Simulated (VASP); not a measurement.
# KCl (Fm-3m) in VASP: single point with r2SCAN

Aim: the single point of KCl with r2SCAN.

Program: VASP 6.6.1. These are calculated values, not measurements. Logs are shortened: lines on timing, memory, paths and dates and some standing lists are left out, and cuts for length are marked.

## (1) The cell of the first run

The structure is cubic, space group Fm-3m (No. 225). Conventional cell: a = 6.293 Å, b = 6.293 Å, c = 6.293 Å, α = 90.00°, β = 90.00°, γ = 90.00°. K (site symmetry m-3m) has 6 Cl at 3.15 Å within 4.1 Å. Within 4.1 Å of Cl (site symmetry m-3m) lie 6 K at 3.15 Å.

## (2) Single point, r2SCAN

The input, POSCAR:

```
KCl
1.0
    0.0000000000      3.1465050326      3.1465050326
    3.1465050326      0.0000000000      3.1465050326
    3.1465050326      3.1465050326      0.0000000000
K Cl
1 1
Direct
    0.0000000000      0.0000000000      0.0000000000
    0.5000000000      0.5000000000      0.5000000000
```

The input, INCAR.step1:

```
SYSTEM = KCl
  ALGO = Normal
  EDIFF = 1E-5
  ENCUT = 550
  GGA = PE
  GGA_COMPAT = .False.
  ISMEAR = 0
  LASPH = .True.
  LCHARG = .False.
  LREAL = .False.
  LWAVE = .True.
  NBANDS = 15
  NELM = 120
  PREC = Accurate
  SIGMA = 0.02
```

The input, INCAR.step2:

```
SYSTEM = KCl
  ALGO = Normal
  EDIFF = 1E-6
  ENCUT = 550
  GGA_COMPAT = .False.
  ISIF = 2
  ISMEAR = 0
  ISTART = 1
  LASPH = .True.
  LCHARG = .False.
  LMIXTAU = .True.
  LREAL = .False.
  LWAVE = .False.
  METAGGA = R2SCAN
  NBANDS = 15
  NELM = 120
  PREC = Accurate
  SIGMA = 0.02
```

The input, KPOINTS:

```
k-points
0
Gamma
  6 6 6
  0 0 0
```

Potentials or basis: VASP PAW PBE potentials, release 64 (K_sv, Cl).

Run with:

```console
> cat potpaw_PBE.64/K_sv/POTCAR potpaw_PBE.64/Cl/POTCAR > POTCAR
> cp INCAR.step1 INCAR
> mpirun -np 1 vasp_std > vasp.out
> cp INCAR.step2 INCAR
> mpirun -np 1 vasp_std > vasp.out
```

OUTCAR:

```text
SYSTEM = KCl
   EDIFF = 1E-6
   ENCUT = 550
   ISIF = 2
   ISMEAR = 0
   ISTART = 1
   LASPH = .True.
   LREAL = .False.
   METAGGA = R2SCAN
   NELM = 120
   PREC = Accurate

 ion  position               nearest neighbor table
   1  0.000  0.000  0.000-   2 3.15   2 3.15   2 3.15   2 3.15   2 3.15   2 3.15
   2  0.500  0.500  0.500-   1 3.15   1 3.15   1 3.15   1 3.15   1 3.15   1 3.15

  LATTYP: Found a face centered cubic cell.
 ALAT       =     6.2930100652

  Lattice vectors:

 A1 = (   0.0000000000,   3.1465050326,   3.1465050326)
 A2 = (   3.1465050326,   0.0000000000,   3.1465050326)
 A3 = (   3.1465050326,   3.1465050326,   0.0000000000)

Analysis of symmetry for initial positions (statically):
=====================================================================
 Subroutine PRICEL returns:
 Original cell was already a primitive cell.

 Routine SETGRP: Setting up the symmetry group for a
 face centered cubic supercell.

 Subroutine GETGRP returns: Found 48 space group operations
 (whereof 48 operations were pure point group operations)
 out of a pool of 48 trial point group operations.

The static configuration has the point symmetry O_h .

Analysis of symmetry for dynamics (positions and initial velocities):
=====================================================================
 Subroutine PRICEL returns:
 Original cell was already a primitive cell.

 Routine SETGRP: Setting up the symmetry group for a
 face centered cubic supercell.

 Subroutine GETGRP returns: Found 48 space group operations
 (whereof 48 operations were pure point group operations)
 out of a pool of 48 trial point group operations.

The dynamic configuration has the point symmetry O_h .

 Subroutine INISYM returns: Found 48 space group operations
 (whereof 48 operations are pure point group operations),
 and found     1 'primitive' translations

----------------------------------------------------------------------------------------

                                     Primitive cell

  volume of cell :      62.3039

  direct lattice vectors                    reciprocal lattice vectors
     0.000000000  3.146505033  3.146505033    -0.158906468  0.158906468  0.158906468
     3.146505033  0.000000000  3.146505033     0.158906468 -0.158906468  0.158906468
     3.146505033  3.146505033  0.000000000     0.158906468  0.158906468 -0.158906468

  length of vectors
     4.449830091  4.449830091  4.449830091     0.275234076  0.275234076  0.275234076

  position of ions in fractional coordinates (direct lattice)
     0.000000000  0.000000000  0.000000000
     0.500000000  0.500000000  0.500000000

  ion indices of the primitive-cell ions
   primitive index   ion index
                 1           1
                 2           2

----------------------------------------------------------------------------------------

 KPOINTS: k-points

Automatic generation of k-mesh.
 Grid dimensions read from file:
 generate k-points for:    6    6    6

 Generating k-lattice:

  Cartesian coordinates                     Fractional coordinates (reciprocal lattice)
    -0.026484411  0.026484411  0.026484411     0.166666667  0.000000000  0.000000000
     0.026484411 -0.026484411  0.026484411     0.000000000  0.166666667  0.000000000
     0.026484411  0.026484411 -0.026484411     0.000000000  0.000000000  0.166666667

  Length of vectors
     0.045872346  0.045872346  0.045872346

  Shift w.r.t. Gamma in fractional coordinates (k-lattice)
     0.000000000  0.000000000  0.000000000

 Subroutine IBZKPT returns following result:
 ===========================================

 Found     16 irreducible k-points:

 Following reciprocal coordinates:
            Coordinates               Weight
  0.000000  0.000000  0.000000      1.000000
  0.166667  0.000000  0.000000      8.000000
  0.333333  0.000000  0.000000      8.000000
  0.500000  0.000000  0.000000      4.000000
  0.166667  0.166667  0.000000      6.000000
  0.333333  0.166667  0.000000     24.000000
[... 8 lines left out ...]
 -0.333333  0.333333  0.166667     24.000000
 -0.333333  0.500000  0.166667     12.000000
   k-points           NKPTS =     16   k-points in BZ     NKDIM =     16   number of bands    NBANDS=     15
   number of dos      NEDOS =    301   number of ions     NIONS =      2
   total plane-waves  NPLWV =  46656
   dimension x,y,z NGX =    36 NGY =   36 NGZ =   36
   dimension x,y,z NGXF=    72 NGYF=   72 NGZF=   72
   ions per type =               1   1
   NGX,Y,Z   is equivalent  to a cutoff of  13.45, 13.45, 13.45 a.u.
   NGXF,Y,Z  is equivalent  to a cutoff of  26.90, 26.90, 26.90 a.u.
 SYSTEM =  KCl
   PREC   = accura    normal or accurate (medium, high low for compatibility)
   ISTART =      1    job   : 0-new  1-cont  2-samecut
   ICHARG =      0    charge: 1-file 2-atom 10-const
   ISPIN  =      1    spin polarized calculation?
   LNONCOLLINEAR =      F non collinear calculations
   LSORBIT =      F    spin-orbit coupling
   LASPH  =      T    aspherical Exc in radial PAW
   ENCUT  =  550.0 eV  40.42 Ry    6.36 a.u.   8.51  8.51  8.51*2*pi/ulx,y,z
   NELM   =    120;   NELMIN=  2; NELMDL=  0     # of ELM steps
   EDIFF  = 0.1E-05   stopping-criterion for ELM
   LREAL  =      F    real-space projection
   EDIFFG = 0.1E-04   stopping-criterion for IOM
   NSW    =      0    number of steps for IOM
   IBRION =     -1    ionic relax: 0-MD 1-quasi-New 2-CG
   NFREE  =      0    steps in history (QN), initial steepest desc. (CG)
   ISIF   =      2    stress and relaxation
   ISYM   =      2    0-nonsym 1-usesym 2-fastsym
   POTIM  = 0.5000    time-step for ionic-motion
   TEBEG  =    0.0;   TEEND  =   0.0 temperature during run
   PSTRESS=    0.0 pullay stress
   NELECT =      16.0000    total number of electrons
   NUPDOWN=      -1.0000    fix difference up-down
   EMIN   =  10.00;   EMAX   =-10.00  energy-range for DOS
   EFERMI =   0.00;   METHOD = LEGACY
   ISMEAR =     0;   SIGMA  =   0.02  broadening in eV -4-tet -1-fermi 0-gaus
   EFERMI_NEDOS =   21; number of points for ismear=-14 and -15
   IALGO  =     38    algorithm
   IMIX   =      4    mixing-type and parameters
     AMIX     =   0.40;   BMIX     =  1.00
     AMIX_MAG =   1.60;   BMIX_MAG =  1.00
  volume/ion in A,a.u.               =      31.15       210.22
  Fermi-wavevector in a.u.,A,eV,Ry     =   1.040582  1.966415 14.732543  1.082811
  Thomas-Fermi vector in A             =   2.175164
   LORBIT       =      0    0 simple, 1 ext, 2 COOP (PROOUT), +10 PAW based schemes
   METAGGA = R2SCAN    functional components
   LHFCALC =     F    Hartree Fock is set to
   AEXX    =    0.0000 exact exchange contribution
   IVDW    =     0    specifies the selected vdW correction
   LEPSILON=     F    determine dielectric tensor
   LRPA    =     F    only Hartree local field effects (RPA)
 non-spin polarized calculation
 Gauss-broadening in eV      SIGMA  =   0.02
  energy-cutoff  :      550.00
  volume of cell :       62.30
 maximum number of plane-waves:      1853
 NGX is ok and might be reduce to    36

 number of electron      16.0000001 magnetization

 Free energy of the ion-electron system (eV)
  ---------------------------------------------------
  ext. energy  EPLUGINS =         0.00000000
  ---------------------------------------------------
  free energy    TOTEN  =       -16.50711174 eV

  energy without entropy =      -16.50711174  energy(sigma->0) =      -16.50711174

 E-fermi :  -2.0696     XC(G=0):  -7.9533

 val. band max:       -2.2645006028   @ k =   0.0000   0.0000   0.0000
 cond. band min:       3.5651813895   @ k =   0.0000   0.0000   0.0000
 fundamental gap:      5.8296819923
 Fermi energy:        -2.0695570824

 k-point     1 :       0.0000    0.0000    0.0000
  band No.  band energies     occupation
      1     -30.5330      2.00000
      2     -14.9342      2.00000
      3     -13.2245      2.00000
      4     -13.2245      2.00000
      5     -13.2245      2.00000
      6      -2.2645      2.00000
      7      -2.2645      2.00000
      8      -2.2645      2.00000
      9       3.5652      0.00000
     10       6.7695      0.00000
     11       6.7695      0.00000
     12       6.7695      0.00000
     13       7.8123      0.00000
     14       7.8123      0.00000
     15      11.1063      0.00000

 k-point     2 :       0.1667    0.0000    0.0000
  band No.  band energies     occupation
      1     -30.5304      2.00000
      2     -14.9780      2.00000
      3     -13.2266      2.00000
      4     -13.2266      2.00000
      5     -13.1660      2.00000
      6      -2.5708      2.00000
      7      -2.3488      2.00000
      8      -2.3488      2.00000
      9       4.1996      0.00000
     10       6.5497      0.00000
     11       7.1286      0.00000
     12       7.1286      0.00000
     13       8.1968      0.00000
     14       8.1968      0.00000
     15      12.1341      0.00000

 k-point     3 :       0.3333    0.0000    0.0000
  band No.  band energies     occupation
      1     -30.5252      2.00000
      2     -15.0583      2.00000
      3     -13.2307      2.00000
      4     -13.2307      2.00000
      5     -13.0556      2.00000
      6      -3.0852      2.00000
      7      -2.5090      2.00000
      8      -2.5090      2.00000
      9       5.3978      0.00000
     10       6.6035      0.00000
     11       8.1081      0.00000
     12       8.1081      0.00000
     13       9.1688      0.00000
     14       9.1688      0.00000
     15      11.4913      0.00000
[... 199 lines left out ...]
 k-point    15 :      -0.3333    0.3333    0.1667
  band No.  band energies     occupation
      1     -30.5203      2.00000
      2     -14.9668      2.00000
      3     -13.2992      2.00000
      4     -13.2817      2.00000
      5     -13.1214      2.00000
      6      -2.9739      2.00000
      7      -2.7063      2.00000
      8      -2.6178      2.00000
      9       6.2450      0.00000
     10       6.4983      0.00000
     11       8.4005      0.00000
     12       8.5955      0.00000
     13       9.7415      0.00000
     14      10.4504      0.00000
     15      10.5228      0.00000

 k-point    16 :      -0.3333    0.5000    0.1667
  band No.  band energies     occupation
      1     -30.5195      2.00000
      2     -14.8979      2.00000
      3     -13.3420      2.00000
      4     -13.2999      2.00000
      5     -13.1765      2.00000
      6      -2.8447      2.00000
      7      -2.6829      2.00000
      8      -2.6270      2.00000
      9       5.5157      0.00000
     10       7.2490      0.00000
     11       7.7043      0.00000
     12       8.8104      0.00000
     13       9.5842      0.00000
     14      10.2638      0.00000
     15      10.8562      0.00000

------------------------ aborting loop because EDIFF is reached ----------------------------------------

  FORCE on cell =-STRESS in cart. coord.  units (eV):
  Direction    XX          YY          ZZ          XY          YZ          ZX
  --------------------------------------------------------------------------------------
  -------------------------------------------------------------------------------------
  Total       -0.0030706     -0.0030706     -0.0030706      0.0000000      0.0000000      0.0000000
  in kB       -0.0789609     -0.0789609     -0.0789609      0.0000000      0.0000000      0.0000000
  external PRESSURE =      -0.0789609 kB  Pullay stress =       0.0000000 kB

 VOLUME and BASIS-vectors are now :
 -----------------------------------------------------------------------------
  energy-cutoff  :      550.00
  volume of cell :       62.30
      direct lattice vectors                 reciprocal lattice vectors
     0.000000000  3.146505033  3.146505033    -0.158906468  0.158906468  0.158906468
     3.146505033  0.000000000  3.146505033     0.158906468 -0.158906468  0.158906468
     3.146505033  3.146505033  0.000000000     0.158906468  0.158906468 -0.158906468

 POSITION                                       TOTAL-FORCE (eV/Angst)
 -----------------------------------------------------------------------------------
      0.00000      0.00000      0.00000        -0.000000      0.000000     -0.000000
      3.14651      3.14651      3.14651         0.000000     -0.000000      0.000000
 -----------------------------------------------------------------------------------
    total drift:                                0.000000      0.000000      0.000000

  FREE ENERGIE OF THE ION-ELECTRON SYSTEM (eV)
  ---------------------------------------------------
  free  energy   TOTEN  =       -16.5071117439 eV

  energy  without entropy=      -16.5071117439  energy(sigma->0) =      -16.50711174
```

Run time: 2.3 min. Hardware: 1 thread of Intel Xeon 8481C, shared host; peak memory 0.22 GiB.

What came out:

| Item | Value |
| --- | --- |
| Free energy | -16.5071 eV |
| Pressure | 0.0 GPa |
| Band gap on the k mesh | 5.83 eV |

Caveat: the PAW data sets were made with another functional, which shifts forces and pressure a little.
